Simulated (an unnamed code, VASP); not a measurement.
**Two plane-wave programs on KF**

```
CELL_PARAMETERS angstrom
0.00000 2.71054 3.11712
2.66310 0.00000 3.11712
2.66310 2.71054 0.00000
ATOMIC_POSITIONS crystal
K 0.00000 0.00000 0.00000
F 0.50000 0.50000 0.50000
```

Change from the starting cell: normal strain along x -0.0175, normal strain along z +0.1500.

Alike in both runs: task single point; functional PBE; k mesh 8 × 8 × 8; occupations gaussian, width 0.05 eV; no spin polarisation.

|  | VASP | unnamed code |
| --- | --- | --- |
| version | VASP 6.6.1 | unnamed code |
| potentials or method | VASP PAW PBE potentials, release 64 (K_sv, F) | scalar-relativistic, plane waves, PAW |
| plane-wave cutoff (eV) | 520 | 520 |
| valence electrons in the cell | 16 | 16 |

|  | VASP | unnamed code | unnamed code less VASP |
| --- | --- | --- | --- |
| gap on the k mesh at the Fermi level (eV) | 5.30 | 5.31 | +0.014 |
| least direct gap on the mesh (eV) | 5.30 | 5.31 | +0.014 |
| pressure (GPa) | -1.7 | -1.6 | +0.02 |
| traceless stress, the component that is largest in VASP (GPa) | -1.55 | -1.45 | +0.096 |

The functional is the same, so the differences come from potentials, cutoffs and numerics.

Time and hardware:

- unnamed code: 1.8 s of wall time on 1 thread of an Intel Xeon 6975P-C (Granite Rapids), started by `dft run input.yaml --threads 1 --pin off --max-ram 2048MiB --backend cpu --events-out ev --progress --plain --runs-dir out`.

Each time is that of a single run on a host shared with other jobs, which can slow it. A time includes anything else that the run computed. The unnamed code was a development build. These times show the scale of the cost.
